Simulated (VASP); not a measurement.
Y: single point with PBE

The system is Y.

```
Y
1.0
     2.65600    0.00000    0.00000
    -1.32800    2.30016    0.00000
     0.00000    0.00000    8.52395
Y
4
Direct
  0.00000 0.00000 0.00000
  0.00000 0.00000 0.50000
  0.33333 0.66667 0.25000
  0.66667 0.33333 0.75000
```

- Program: VASP 6.6.1
- Task: single point
- Functional: PBE
- Potentials or basis: VASP PAW PBE potentials, release 64 (Y_sv)
- Cutoff: 520 eV
- k mesh: 10 × 10 × 3
- Occupations: fermi-dirac, width 0.08 eV
- Spin: no spin polarisation

- Pressure: 147.3 GPa
- Band gap on the k mesh: zero (bands 22 and 23 overlap by 2.11 eV)

Stress tensor (GPa, compression positive):
```
146.87   0.00   0.00
  0.00 146.87   0.00
  0.00   0.00 148.16
```

Levels at points of the mesh, in eV from the Fermi level:
| k point | band 20 | band 21 | band 22 | band 23 | band 24 | band 25 |
| --- | --- | --- | --- | --- | --- | --- |
| (0.00, 0.00, 0.00) | -2.29 | 1.16 | 1.16 | 1.37 | 1.37 | 2.04 |
| (0.50, 0.00, 0.00) | -3.21 | -2.55 | -0.91 | -0.77 | 1.01 | 1.19 |

It took 62 s on 1 thread of AMD EPYC 9755 128-Core Processor, with other jobs on the host, peak memory 0.16 GiB.

Caveat: the cell stands under pressure.
